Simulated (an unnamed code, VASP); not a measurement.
# Two plane-wave programs on Na2HgH4

INCAR

```
SYSTEM = Na2HgH4
PREC     = Accurate       ! precision mode
ENCUT    = 520            ! plane-wave cutoff, eV
EDIFF    = 1E-6           ! SCF threshold, eV
ISMEAR   = 0              ! smearing method
SIGMA    = 0.1            ! smearing width, eV
LREAL    = .FALSE.        ! projectors in reciprocal space
LASPH    = .TRUE.         ! aspherical terms in the spheres
NELM     = 60             ! most SCF steps
ALGO     = Normal         ! electronic algorithm
ISIF     = 2              ! what is computed and relaxed
LWAVE    = .FALSE.        ! write WAVECAR
LCHARG   = .TRUE.         ! write CHGCAR
GGA      = PE             ! functional
LELF     = .TRUE.         ! ELF
LVHAR    = .TRUE.       
NBANDS   = 24             ! bands
```

Contents of KPOINTS:

```
regular mesh
0
G
  4 4 4
  0 0 0
```

The input POSCAR:

```
Na2HgH4
1.0
    0.0000000000      3.8800586900      3.8800586900
    3.8800586900      0.0000000000      3.8800586900
    3.8800586900      3.8800586900      0.0000000000
Na Hg H
2 1 4
Direct
    0.7500000000      0.7500000000      0.7500000000
    0.5000000000      0.5000000000      0.5000000000
    0.2500000000      0.2500000000      0.2500000000
    0.9387156500      0.9387156500      0.9387156500
    0.9387156500      0.9387156500      0.1838530600
    0.9387156500      0.1838530600      0.9387156500
    0.1838530600      0.9387156500      0.9387156500
```

Input for the unnamed code:

```yaml
crystal:
  lattice:
    - [0.0, 3.88005869, 3.88005869]
    - [3.88005869, 0.0, 3.88005869]
    - [3.88005869, 3.88005869, 0.0]
  atoms:
    - { symbol: Na, position: [0.75, 0.75, 0.75] }
    - { symbol: Na, position: [0.5, 0.5, 0.5] }
    - { symbol: Hg, position: [0.25, 0.25, 0.25] }
    - { symbol: H, position: [0.93871565, 0.93871565, 0.93871565] }
    - { symbol: H, position: [0.93871565, 0.93871565, 0.18385306] }
    - { symbol: H, position: [0.93871565, 0.18385306, 0.93871565] }
    - { symbol: H, position: [0.18385306, 0.93871565, 0.93871565] }
basis:
  ecutwfc: 420
kpoints:
  mp_grid: { grid: [4, 4, 4] }
hamiltonian:
  xc: pbe
scf:
  occupations: { method: gaussian, width: 0.1 }
  lower_state_search: "off"
output:
  forces: true
  stress: true
  eigenvalues: true
```

Alike in both runs: task single point; functional PBE; k mesh 4 × 4 × 4; occupations gaussian, width 0.1 eV; no spin polarisation.

```csv
,VASP,unnamed code
version,VASP 6.6.1,unnamed code
potentials or method,"VASP PAW PBE potentials, release 64 (Na_pv, Hg, H)","scalar-relativistic, plane waves, PAW"
plane-wave cutoff (eV),520,420
valence electrons in the cell,30,42
```

The unnamed code gave:

* gap on the k mesh at the Fermi level (eV): none
* pressure (GPa): -2.7
* rms of the force components (eV/Å): 0.283

**Question.** Estimate VASP's values.

**Answer.** gap on the k mesh at the Fermi level (eV): none; pressure (GPa): -2.8; rms of the force components (eV/Å): 0.286.

Atom by atom the forces differ by 0.003 eV/Å (rms over components). A gap of «none» marks a metal or a gap that the smearing closes. VASP's potentials hold 30 valence electrons a cell and the unnamed code's 42, so a difference there can come from the potentials and not from the codes.

Spin-orbit coupling is off throughout.

Time and hardware:

|  | unnamed code | VASP |
| --- | --- | --- |
| wall time | 2.4 s | not given |
| run on | 1 thread | 1 core |
| processor | Arm Neoverse V1 | Intel Xeon Platinum 8488C (Sapphire Rapids) |
| launch command | `dft run input.yaml --threads 1 --pin off --max-ram 2048MiB --backend cpu --events-out ev --progress --plain --runs-dir out` | `mpirun -np 1 vasp_std > vasp.out` |

Each run was timed once on a shared host, so it is rough. A run may also have computed things that aren't shown. The unnamed code was a development build. These times show the scale of the cost.
